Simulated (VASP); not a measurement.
# CeMn2Re2 (I4/mmm) in VASP: single point with r2SCAN

Aim: the single point of CeMn2Re2 with r2SCAN.

Program: VASP 6.6.1. These are calculated values, not measurements. Logs are shortened: lines on timing, memory, paths and dates and some standing lists are left out, and cuts for length are marked.

## (1) The cell of the first run

Symmetry: I4/mmm, No. 139, tetragonal system. Conventional cell: a = 3.956 Å, b = 3.956 Å, c = 10.672 Å, α = 90.00°, β = 90.00°, γ = 90.00°. Within 3.2 Å of Re (site symmetry 4mm) lie 4 Mn at 2.44 Å and 1 Re at 2.48 Å and 4 Ce at 3.06 Å. Within 3.2 Å of Mn (site symmetry -4m2) lie 4 Re at 2.44 Å and 4 Mn at 2.80 Å. Within 4.0 Å of Ce (site symmetry 4/mmm) lie 8 Re at 3.06 Å and 8 Mn at 3.32 Å and 4 Ce at 3.96 Å.

## (2) Single point, r2SCAN

POSCAR reads:

```
CeMn2Re2
1.0
    0.0000000000      3.9562130000      0.0000000000
    3.9562130000      0.0000000000      0.0000000000
    1.9781060000      1.9781060000     -5.3357800000
Re Mn Ce
2 2 1
Direct
    0.3840000000      0.3840000000      0.2320000000
    0.6160000000      0.6160000000      0.7680000000
    0.7500000000      0.2500000000      0.5000000000
    0.2500000000      0.7500000000      0.5000000000
    0.0000000000      0.0000000000      0.0000000000
```

INCAR.step1 reads:

```
PREC = Accurate ; ENCUT = 520
ISMEAR = -1 ; SIGMA = 0.1
LREAL = False ; LASPH = True
NELM = 60 ; NBANDS = 34
GGA = PE ; ALGO = Normal
EDIFF = 1E-4 ; LWAVE = True
LCHARG = False
```

INCAR.step2 reads:

```
PREC = Accurate ; ENCUT = 520
EDIFF = 1E-7 ; ISMEAR = -1
SIGMA = 0.1 ; LREAL = False
LASPH = True ; NELM = 60
ALGO = Normal ; ISIF = 2
LWAVE = False ; LCHARG = False
METAGGA = R2SCAN ; LMIXTAU = True
NBANDS = 34 ; ISTART = 1
```

KPOINTS reads:

```
regular mesh
0
Gamma
  6 6 6
```

Potentials or basis: VASP PAW PBE potentials, release 64 (Re, Mn_pv, Ce).

Command:

```sh
$ cat potpaw_PBE.64/Re/POTCAR potpaw_PBE.64/Mn_pv/POTCAR potpaw_PBE.64/Ce/POTCAR > POTCAR
$ cp INCAR.step1 INCAR
$ mpirun -np 1 vasp_std > vasp.out
$ cp INCAR.step2 INCAR
$ mpirun -np 1 vasp_std > vasp.out
```

OUTCAR:

```text
PREC = Accurate
   ENCUT = 520
   EDIFF = 1E-7
   ISMEAR = -1
   LREAL = False
   LASPH = True
   NELM = 60
   ISIF = 2
   METAGGA = R2SCAN
   ISTART = 1

 ion  position               nearest neighbor table
   1  0.384  0.384  0.232-   3 2.44   4 2.44   4 2.44   3 2.44   2 2.48   5 3.06   5 3.06   5 3.06
                             5 3.06
   2  0.616  0.616  0.768-   3 2.44   4 2.44   4 2.44   3 2.44   1 2.48   5 3.06   5 3.06   5 3.06
                             5 3.06
   3  0.750  0.250  0.500-   1 2.44   2 2.44   1 2.44   2 2.44   4 2.80   4 2.80   4 2.80   4 2.80

   4  0.250  0.750  0.500-   1 2.44   2 2.44   1 2.44   2 2.44   3 2.80   3 2.80   3 2.80   3 2.80

   5  0.000  0.000  0.000-   1 3.06   2 3.06   2 3.06   2 3.06   1 3.06   1 3.06   2 3.06   1 3.06

  LATTYP: Found a body centered tetragonal cell.
 ALAT       =     3.9562130000
 C/A-ratio  =     2.6974179601

  Lattice vectors:

 A1 = (  -1.9781060000,   1.9781070000,   5.3357800000)
 A2 = (   1.9781070000,  -1.9781060000,   5.3357800000)
 A3 = (   1.9781060000,   1.9781060000,  -5.3357800000)

Analysis of symmetry for initial positions (statically):
=====================================================================
 Subroutine PRICEL returns:
 Original cell was already a primitive cell.

 Routine SETGRP: Setting up the symmetry group for a
 body centered tetragonal supercell.

 Subroutine GETGRP returns: Found 16 space group operations
 (whereof 16 operations were pure point group operations)
 out of a pool of 16 trial point group operations.

The static configuration has the point symmetry D_4h.

Analysis of symmetry for dynamics (positions and initial velocities):
=====================================================================
 Subroutine PRICEL returns:
 Original cell was already a primitive cell.

 Routine SETGRP: Setting up the symmetry group for a
 body centered tetragonal supercell.

 Subroutine GETGRP returns: Found 16 space group operations
 (whereof 16 operations were pure point group operations)
 out of a pool of 16 trial point group operations.

The dynamic configuration has the point symmetry D_4h.

 Subroutine INISYM returns: Found 16 space group operations
 (whereof 16 operations are pure point group operations),
 and found     1 'primitive' translations

----------------------------------------------------------------------------------------

                                     Primitive cell

  volume of cell :      83.5136

[... 91 lines left out ...]
   LASPH  =      T    aspherical Exc in radial PAW
   ENCUT  =  520.0 eV  38.22 Ry    6.18 a.u.   7.36  7.36 11.20*2*pi/ulx,y,z
   NELM   =     60;   NELMIN=  2; NELMDL=  0     # of ELM steps
   EDIFF  = 0.1E-06   stopping-criterion for ELM
   LREAL  =      F    real-space projection
   EDIFFG = 0.1E-05   stopping-criterion for IOM
   NSW    =      0    number of steps for IOM
   IBRION =     -1    ionic relax: 0-MD 1-quasi-New 2-CG
   NFREE  =      0    steps in history (QN), initial steepest desc. (CG)
   ISIF   =      2    stress and relaxation
   ISYM   =      2    0-nonsym 1-usesym 2-fastsym
   POTIM  = 0.5000    time-step for ionic-motion
   TEBEG  =    0.0;   TEEND  =   0.0 temperature during run
   PSTRESS=    0.0 pullay stress
   NELECT =      52.0000    total number of electrons
   NUPDOWN=      -1.0000    fix difference up-down
   EMIN   =  10.00;   EMAX   =-10.00  energy-range for DOS
   EFERMI =   0.00;   METHOD = LEGACY
   ISMEAR =    -1;   SIGMA  =   0.10  broadening in eV -4-tet -1-fermi 0-gaus
   EFERMI_NEDOS =   21; number of points for ismear=-14 and -15
   IALGO  =     38    algorithm
   IMIX   =      4    mixing-type and parameters
     AMIX     =   0.40;   BMIX     =  1.00
     AMIX_MAG =   1.60;   BMIX_MAG =  1.00
  volume/ion in A,a.u.               =      16.70       112.72
  Fermi-wavevector in a.u.,A,eV,Ry     =   1.397945  2.641734 26.589202  1.954251
  Thomas-Fermi vector in A             =   2.521152
   LORBIT       =      0    0 simple, 1 ext, 2 COOP (PROOUT), +10 PAW based schemes
   METAGGA = R2SCAN    functional components
   LHFCALC =     F    Hartree Fock is set to
   AEXX    =    0.0000 exact exchange contribution
   IVDW    =     0    specifies the selected vdW correction
   LEPSILON=     F    determine dielectric tensor
   LRPA    =     F    only Hartree local field effects (RPA)
 non-spin polarized calculation
  energy-cutoff  :      520.00
  volume of cell :       83.51
 maximum number of plane-waves:      2284
 NGX is ok and might be reduce to    30
   NGX = 15   NGY = 15   NGZ = 23

 number of electron      51.9999996 magnetization

 Free energy of the ion-electron system (eV)
  ---------------------------------------------------
  ext. energy  EPLUGINS =         0.00000000
  ---------------------------------------------------
  free energy    TOTEN  =      -163.51569104 eV

  energy without entropy =     -163.26672514  energy(sigma->0) =     -163.39120809

 E-fermi :   8.1150     XC(G=0): -13.5305

 val. band max:        8.1011454314   @ k =  -0.1667   0.0000   0.3333
 cond. band min:       8.1213173318   @ k =   0.5000   0.3333   0.1667
 fundamental gap:      0.0201719005
 Fermi energy:         8.1149760468

 k-point     1 :       0.0000    0.0000    0.0000
  band No.  band energies     occupation
      1     -41.6392      2.00000
      2     -41.6392      2.00000
      3     -41.5250      2.00000
      4     -41.5250      2.00000
      5     -41.5121      2.00000
      6     -41.4915      2.00000
[... 877 lines left out ...]
     33       8.9193      0.00064
     34       9.1319      0.00008

 [... further k-points ...]
[... 5 lines left out ...]
  --------------------------------------------------------------------------------------
  -------------------------------------------------------------------------------------
  Total        1.6501601      1.6501601     -1.1602591     -0.0000000     -0.0000001     -0.0000001
  in kB       31.6577035     31.6577035    -22.2591364     -0.0000000     -0.0000021     -0.0000021
  external PRESSURE =      13.6854236 kB  Pullay stress =       0.0000000 kB

 VOLUME and BASIS-vectors are now :
 -----------------------------------------------------------------------------
  energy-cutoff  :      520.00
  volume of cell :       83.51
      direct lattice vectors                 reciprocal lattice vectors
     0.000000000  3.956213000  0.000000000     0.000000000  0.252766977  0.093706988
     3.956213000  0.000000000  0.000000000     0.252766977  0.000000000  0.093706988
     1.978106000  1.978106000 -5.335780000     0.000000000  0.000000000 -0.187414024

 POSITION                                       TOTAL-FORCE (eV/Angst)
 -----------------------------------------------------------------------------------
      1.97811      1.97811     -1.23790        -0.000000     -0.000000     -2.864890
      3.95621      3.95621     -4.09788         0.000000      0.000000      2.864890
      1.97811      3.95621     -2.66789         0.000000     -0.000000      0.000000
      3.95621      1.97811     -2.66789        -0.000000      0.000000      0.000000
      0.00000      0.00000      0.00000        -0.000000     -0.000000      0.000000
 -----------------------------------------------------------------------------------
    total drift:                                0.000000     -0.000000     -0.000000

  FREE ENERGIE OF THE ION-ELECTRON SYSTEM (eV)
  ---------------------------------------------------
  free  energy   TOTEN  =      -163.5156910382 eV

  energy  without entropy=     -163.2667251353  energy(sigma->0) =     -163.39120809
```

It took 29 min on 1 thread of AMD EPYC 7R13, shared host; peak memory 0.26 GiB.

Results:

```yaml
Free_energy: -163.5157 eV
Pressure: 1.4 GPa
Largest_force: 2.865 eV/Å
Band_gap_on_the_k_mesh: zero (band 26 reaches 8.35 eV, above the bottom of band 27 at 8.13 eV)
```

Forces on the atoms (eV/Å):
```
Re   0.000  0.000 -2.865
Re   0.000  0.000  2.865
Mn   0.000  0.000  0.000
Mn   0.000  0.000  0.000
Ce   0.000  0.000  0.000
```

Caveat: the PAW data sets were made with another functional, which shifts forces and pressure a little; spin-orbit coupling is left out, which moves the levels of the heavy elements; without U or exact exchange the f levels are misplaced, which can close gaps and shift moments and volumes. Spin polarisation is off, so any magnetic state and its effect on volume and gap are missing.
